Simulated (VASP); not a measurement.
# BN (P6_3/mmc) in VASP: further runs

BN is run at these levels: PBE; tasks: electric field gradients.

Program: VASP 6.6.1. These are calculated values, not measurements. Logs are shortened: lines on timing, memory, paths and dates and some standing lists are left out, and cuts for length are marked.

### Step 1. The cell of the first run

It takes space group P6_3/mmc (No. 194, hexagonal). The conventional cell has a = 2.502 Å, b = 2.502 Å, c = 7.369 Å, α = 90.00°, β = 90.00°, γ = 120.00°. Within 1.9 Å of B (site symmetry -6m2) lie 3 N at 1.44 Å. N (site symmetry -6m2) has 3 B at 1.44 Å within 1.9 Å.

### Step 2. Electric field gradients, PBE

Contents of INCAR:

```
SYSTEM = BN
PREC = Accurate
ENCUT = 520
EDIFF = 1E-8
ISMEAR = -1
SIGMA = 0.02
LREAL = .FALSE.
LASPH = .TRUE.
NELM = 120
ALGO = Normal
ISIF = 2
LWAVE = .FALSE.
LCHARG = .FALSE.
GGA = PE
LEFG = .TRUE.
NBANDS = 16
GGA_COMPAT = .FALSE.
```

Contents of KPOINTS:

```
regular mesh
0
G
  14 14 4
  0 0 0
```

Contents of POSCAR:

```
BN
1.0
    2.5016395345      0.0000000000      0.0000000000
   -1.2508197673      2.1664833880      0.0000000000
    0.0000000000      0.0000000000      7.3693201700
B N
2 2
Direct
    0.6666666667      0.3333333333      0.7500000000
    0.3333333333      0.6666666667      0.2500000000
    0.0000000000      0.0000000000      0.7500000000
    0.0000000000      0.0000000000      0.2500000000
```

Potentials or basis: VASP PAW PBE potentials, release 64 (B, N).

Launch:

```sh
$ cat potpaw_PBE.64/B/POTCAR potpaw_PBE.64/N/POTCAR > POTCAR
$ mpirun -np 1 vasp_std > vasp.out
```

OUTCAR:

```text
SYSTEM = BN
   PREC = Accurate
   ENCUT = 520
   EDIFF = 1E-8
   ISMEAR = -1
   LREAL = .FALSE.
   LASPH = .TRUE.
   NELM = 120
   ISIF = 2
   GGA = PE

 ion  position               nearest neighbor table
   1  0.667  0.333  0.750-   3 1.44   3 1.44   3 1.44
   2  0.333  0.667  0.250-   4 1.44   4 1.44   4 1.44
   3  0.000  0.000  0.750-   1 1.44   1 1.44   1 1.44
   4  0.000  0.000  0.250-   2 1.44   2 1.44   2 1.44

  LATTYP: Found a hexagonal cell.
 ALAT       =     2.5016395345
 C/A-ratio  =     2.9457961742

  Lattice vectors:

 A1 = (   2.5016395345,   0.0000000000,   0.0000000000)
 A2 = (  -1.2508197673,   2.1664833880,   0.0000000000)
 A3 = (   0.0000000000,   0.0000000000,   7.3693201700)

Analysis of symmetry for initial positions (statically):
=====================================================================
 Subroutine PRICEL returns:
 Original cell was already a primitive cell.

 Routine SETGRP: Setting up the symmetry group for a
 hexagonal supercell.

 Subroutine GETGRP returns: Found 24 space group operations
 (whereof 12 operations were pure point group operations)
 out of a pool of 24 trial point group operations.

The static configuration has the point symmetry D_3d.
 The point group associated with its full space group is D_6h.

Analysis of symmetry for dynamics (positions and initial velocities):
=====================================================================
 Subroutine PRICEL returns:
 Original cell was already a primitive cell.

 Routine SETGRP: Setting up the symmetry group for a
 hexagonal supercell.

 Subroutine GETGRP returns: Found 24 space group operations
 (whereof 12 operations were pure point group operations)
 out of a pool of 24 trial point group operations.

The dynamic configuration has the point symmetry D_3d.
 The point group associated with its full space group is D_6h.

 Subroutine INISYM returns: Found 24 space group operations
 (whereof 12 operations are pure point group operations),
 and found     1 'primitive' translations

----------------------------------------------------------------------------------------

[... 141 lines left out ...]

  energy without entropy =      -35.17321637  energy(sigma->0) =      -35.17321637

 E-fermi :   2.1011     XC(G=0):  -9.3868

 val. band max:        1.7106281093   @ k =   0.3571   0.2857   0.0000
 cond. band min:       5.6149844434   @ k =   0.5000  -0.0000   0.0000
 fundamental gap:      3.9043563340
 Fermi energy:         2.1010970866

 k-point     1 :       0.0000    0.0000    0.0000
  band No.  band energies     occupation
      1     -16.2417      2.00000
      2     -16.1152      2.00000
      3      -4.3442      2.00000
      4      -3.1067      2.00000
      5       0.1701      2.00000
      6       0.1701      2.00000
[... 433 lines left out ...]
      3      -6.5743      2.00000
      4      -6.5019      2.00000
      5      -5.4593      2.00000
      6      -5.4025      2.00000
[... 8 lines left out ...]
     15      16.6198      0.00000
     16      17.2543      0.00000

 [... further k-points ...]

------------------------ aborting loop because EDIFF is reached ----------------------------------------

  FORCE on cell =-STRESS in cart. coord.  units (eV):
  Direction    XX          YY          ZZ          XY          YZ          ZX
  --------------------------------------------------------------------------------------
  -------------------------------------------------------------------------------------
  Total        0.9949874      0.9949874      0.3726723     -0.0000000      0.0000000      0.0000000
  in kB       39.9135768     39.9135768     14.9496220     -0.0000000      0.0000000      0.0000000
  external PRESSURE =      31.5922586 kB  Pullay stress =       0.0000000 kB

 VOLUME and BASIS-vectors are now :
 -----------------------------------------------------------------------------
  energy-cutoff  :      520.00
  volume of cell :       39.94
      direct lattice vectors                 reciprocal lattice vectors
     2.501639535  0.000000000  0.000000000     0.399737846  0.230788753  0.000000000
    -1.250819767  2.166483388  0.000000000     0.000000000  0.461577506  0.000000000
     0.000000000  0.000000000  7.369320170     0.000000000  0.000000000  0.135697727

 POSITION                                       TOTAL-FORCE (eV/Angst)
 -----------------------------------------------------------------------------------
      1.25082      0.72216      5.52699        -0.000000     -0.000000      0.000000
     -0.00000      1.44432      1.84233         0.000000      0.000000      0.000000
      0.00000      0.00000      5.52699        -0.000000     -0.000000     -0.000000
      0.00000      0.00000      1.84233        -0.000000      0.000000     -0.000000
 -----------------------------------------------------------------------------------
    total drift:                               -0.000000      0.000000      0.000000

  FREE ENERGIE OF THE ION-ELECTRON SYSTEM (eV)
  ---------------------------------------------------
  free  energy   TOTEN  =       -35.1732163735 eV

  energy  without entropy=      -35.1732163735  energy(sigma->0) =      -35.17321637

 Electric field gradients (V/A^2)
---------------------------------------------------------------------
 ion       V_xx      V_yy      V_zz      V_xy      V_xz      V_yz
---------------------------------------------------------------------
   1     -17.411   -17.411    34.822    -0.000    -0.000     0.000
   2     -17.411   -17.411    34.822    -0.000     0.000    -0.000
   3      -1.373    -1.372     2.745     0.001     0.000    -0.000
   4      -1.373    -1.372     2.745     0.001    -0.000     0.000
---------------------------------------------------------------------

 Electric field gradients after diagonalization (V/A^2)
 (convention: |V_zz| > |V_xx| > |V_yy|)
----------------------------------------------------------------------
 ion       V_xx      V_yy      V_zz     asymmetry (V_yy - V_xx)/ V_zz
----------------------------------------------------------------------
   1     -17.411   -17.411    34.822       0.000
   2     -17.411   -17.411    34.822       0.000
   3      -1.373    -1.371     2.745       0.001
   4      -1.373    -1.371     2.745       0.001
----------------------------------------------------------------------

           NMR quadrupolar parameters

 Cq : quadrupolar parameter    Cq=e*Q*V_zz/h
 eta: asymmetry parameters     (V_yy - V_xx)/ V_zz
 Q  : nuclear electric quadrupole moment in mb (millibarn)
----------------------------------------------------------------------
 ion       Cq(MHz)       eta       Q (mb)
----------------------------------------------------------------------
   1       0.084       0.000       1.000
   2       0.084       0.000       1.000
   3       0.007       0.001       1.000
   4       0.007       0.001       1.000
----------------------------------------------------------------------
```

OSZICAR:

```text
N       E                     dE             d eps       ncg     rms          rms(c)
DAV:   1     0.513616780850E+02    0.51362E+02   -0.78648E+03  2312   0.914E+02
DAV:   2    -0.353481404148E+02   -0.86710E+02   -0.78960E+02  3272   0.220E+02
DAV:   3    -0.388650242600E+02   -0.35169E+01   -0.34990E+01  2984   0.439E+01
DAV:   4    -0.388920973505E+02   -0.27073E-01   -0.27068E-01  2872   0.427E+00
DAV:   5    -0.388923990058E+02   -0.30166E-03   -0.30165E-03  2904   0.426E-01    0.113E+01
DAV:   6    -0.355695323763E+02    0.33229E+01   -0.53641E+00  2976   0.176E+01    0.509E+00
DAV:   7    -0.352633276701E+02    0.30620E+00   -0.64897E-01  3056   0.559E+00    0.318E+00
DAV:   8    -0.351758216110E+02    0.87506E-01   -0.26131E-01  3024   0.337E+00    0.489E-01
DAV:   9    -0.351716586591E+02    0.41630E-02   -0.16960E-02  2680   0.103E+00    0.200E-01
DAV:  10    -0.351730429606E+02   -0.13843E-02   -0.16028E-03  2608   0.306E-01    0.363E-02
DAV:  11    -0.351731966777E+02   -0.15372E-03   -0.13286E-04  2872   0.894E-02    0.285E-02
DAV:  12    -0.351732160082E+02   -0.19330E-04   -0.39619E-05  2528   0.423E-02    0.303E-03
DAV:  13    -0.351732162151E+02   -0.20686E-06   -0.96674E-07  3208   0.774E-03    0.107E-03
DAV:  14    -0.351732163737E+02   -0.15863E-06   -0.20269E-07  2472   0.319E-03    0.334E-04
DAV:  15    -0.351732163735E+02    0.16212E-09   -0.18921E-09  2592   0.440E-04
   1 F= -.35173216E+02 E0= -.35173216E+02  d E =-.216092E-10
```

stdout:

```text
POSCAR found type information on POSCAR B N
 POSCAR found :  2 types and       4 ions
 scaLAPACK will be used
 LDA part: xc-table for (Slater+PW92), standard interpolation
 POSCAR, INCAR and KPOINTS ok, starting setup
 FFT: planning ... GRIDC
 FFT: planning ... GRID_SOFT
 FFT: planning ... GRID
 WAVECAR not read
 entering main loop
ion   1

ion   2

ion   3

ion   4
```

Run time: 50 s. Hardware: 1 thread of Intel Xeon 8481C, shared host; peak memory 0.17 GiB.

What came out:

| Property | Result |
| --- | --- |
| Free energy | -35.1732 eV |
| Pressure | 3.2 GPa |
| Band gap on the k mesh | 3.90 eV (least direct gap 4.30 eV) |
| Largest electric field gradient by atom | B +34.8; N +2.7 V/Å² |

Stress tensor (GPa, compression positive):
```
3.99 0.00 0.00
0.00 3.99 0.00
0.00 0.00 1.49
```

Levels at points of the mesh, in eV from the valence-band top:
```
           k point  band 4  band 5  band 6  band 7  band 8  band 9  band 10  band 11  band 12  band 13
(0.00, 0.00, 0.00)   -4.82   -1.54   -1.54   -1.53   -1.53    4.53     8.85    11.36    11.38    11.38
(0.50, 0.00, 0.00)   -9.05   -4.35   -4.33   -1.42   -0.80    3.90     5.42     9.27     9.85    12.05
(0.00, 0.00, 0.50)   -5.49   -1.54   -1.54   -1.54   -1.54    6.34     6.34    11.41    11.41    11.41
(0.50, 0.00, 0.50)   -9.11   -4.34   -4.34   -1.12   -1.12    4.55     4.55     9.60     9.60    13.44
```

Electric field gradients, principal values (V/Å²):
| atom | least | middle | greatest (by size) |
| --- | --- | --- | --- |
| 1 B | -17.411 | -17.411 | 34.822 |
| 2 B | -17.411 | -17.411 | 34.822 |
| 3 N | -1.371 | -1.373 | 2.745 |
| 4 N | -1.371 | -1.373 | 2.745 |

Caveat: the cell stands under pressure; without QUAD_EFG the Cq values of the log hold for a quadrupole moment of 1 mb, not for the nuclei; this functional lacks dispersion, which binds layers or chains, so the pressure and a relaxed spacing across them are unreliable. A k mesh can miss the band edges.

(Part 1 of 2 ends here.)
